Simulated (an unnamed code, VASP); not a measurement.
## Ca in VASP and in the unnamed code

Contents of INCAR:

```
SYSTEM = Ca
PREC = Accurate ; ENCUT = 520
EDIFF = 1E-6 ; ISMEAR = 0
SIGMA = 0.1 ; LREAL = .False.
LASPH = .True. ; NELM = 60
ALGO = Normal ; ISIF = 2
LWAVE = .False. ; LCHARG = .False.
GGA = PE ; NBANDS = 39
```

KPOINTS

```
Automatic mesh
0
Gamma
  6 6 1
  0 0 0
```

The input POSCAR:

```
Ca
1.0
    3.9640158000      0.0000000000      0.0000000000
   -1.9820079000      3.4329383900      0.0000000000
    0.0000000000      0.0000000000     19.2376625400
Ca
6
Direct
    0.6666666700      0.3333333300      0.9172385900
    0.0000000000      0.0000000000      0.2500000000
    0.6666666700      0.3333333300      0.5827614100
    0.3333333300      0.6666666700      0.4172385900
    0.0000000000      0.0000000000      0.7500000000
    0.3333333300      0.6666666700      0.0827614100
```

Input for the unnamed code:

```yaml
crystal:
  lattice:
    - [3.9640158, 0.0, 0.0]
    - [-1.9820079, 3.43293839, 0.0]
    - [0.0, 0.0, 19.23766254]
  atoms:
    - { symbol: Ca, position: [0.66666667, 0.33333333, 0.91723859] }
    - { symbol: Ca, position: [0.0, 0.0, 0.25] }
    - { symbol: Ca, position: [0.66666667, 0.33333333, 0.58276141] }
    - { symbol: Ca, position: [0.33333333, 0.66666667, 0.41723859] }
    - { symbol: Ca, position: [0.0, 0.0, 0.75] }
    - { symbol: Ca, position: [0.33333333, 0.66666667, 0.08276141] }
basis:
  ecutwfc: 420
kpoints:
  mp_grid: { grid: [6, 6, 1] }
hamiltonian:
  xc: pbe
scf:
  occupations: { method: gaussian, width: 0.1 }
  lower_state_search: "off"
output:
  forces: true
  stress: true
  eigenvalues: true
```

Alike in both runs: task single point; functional PBE; k mesh 6 × 6 × 1; occupations gaussian, width 0.1 eV; no spin polarisation.

|  | VASP | unnamed code |
| --- | --- | --- |
| version | VASP 6.6.1 | unnamed code |
| potentials or method | VASP PAW PBE potentials, release 64 (Ca_sv) | scalar-relativistic, plane waves, PAW |
| plane-wave cutoff (eV) | 520 | 420 |
| valence electrons in the cell | 60 | 60 |

```tsv
	VASP	unnamed code	unnamed code less VASP
gap on the k mesh at the Fermi level (eV)	none	none	-
pressure (GPa)	-0.5	-0.5	-0.01
traceless stress, the component that is largest in VASP (GPa)	0.49	0.49	+0.001
rms of the force components (eV/Å)	0.010	0.010	+0.0001
```

Atom by atom the forces differ by 0.000 eV/Å (rms over components). A gap of «none» marks a metal or a gap that the smearing closes.

Cost of the runs:

- unnamed code: 5.2 s of wall time on 1 thread of an Intel Xeon at 2.7 GHz, started by `dft run input.yaml --threads 1 --pin off --max-ram 2560MiB --backend cpu --events-out ev --progress --plain --runs-dir out`.

Each run was timed once on a host shared with other jobs, which can slow it. A time includes anything else that the run computed. The unnamed code was a development build. These times show the scale of the cost.
